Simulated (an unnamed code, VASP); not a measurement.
Two plane-wave programs on Ca2S

```
CELL_PARAMETERS angstrom
0.00000 4.52763 4.52763
4.52763 0.00000 4.52763
4.52763 4.52763 0.00000
ATOMIC_POSITIONS crystal
Ca 0.62500 0.62500 0.62500
Ca 0.12500 0.62500 0.62500
Ca 0.62500 0.62500 0.12500
Ca 0.62500 0.12500 0.62500
S 0.00000 0.00000 0.00000
S 0.25000 0.25000 0.25000
```

Alike in both runs: task relaxation of cell and atoms; functional PBE; k mesh 8 × 8 × 8; occupations gaussian, width 0.1 eV; no spin polarisation.

|  | VASP | unnamed code |
| --- | --- | --- |
| version | VASP 6.6.1 | unnamed code |
| potentials or method | VASP PAW PBE potentials, release 64 (Ca_sv, S) | scalar-relativistic, plane waves, PAW |
| plane-wave cutoff (eV) | 600 | 420 |
| valence electrons in the cell | 52 | 52 |

|  | VASP | unnamed code | unnamed code less VASP |
| --- | --- | --- | --- |
| gap on the k mesh at the Fermi level, each at its own relaxed structure (eV) | none | none | - |
| relaxed volume (Å³/atom) | 30.99 | 30.94 | -0.049 |
| relaxed length of the cell vector where the two differ most in proportion (Å) | 6.406 | 6.403 | -0.0034 |

A gap of «none» marks a metal or a gap that the smearing closes.

Run times:

- unnamed code: 15 s of wall time on 1 thread of an Intel Xeon Platinum 8375C (Ice Lake), started by `dft run input.yaml --threads 1 --pin off --max-ram 2560MiB --backend cpu --events-out ev --progress --plain --runs-dir out`.

Each time is that of a single run on a host shared with other jobs, which can slow it. The unnamed code's time covers its whole relaxation, of 2 steps. The unnamed code was a development build.
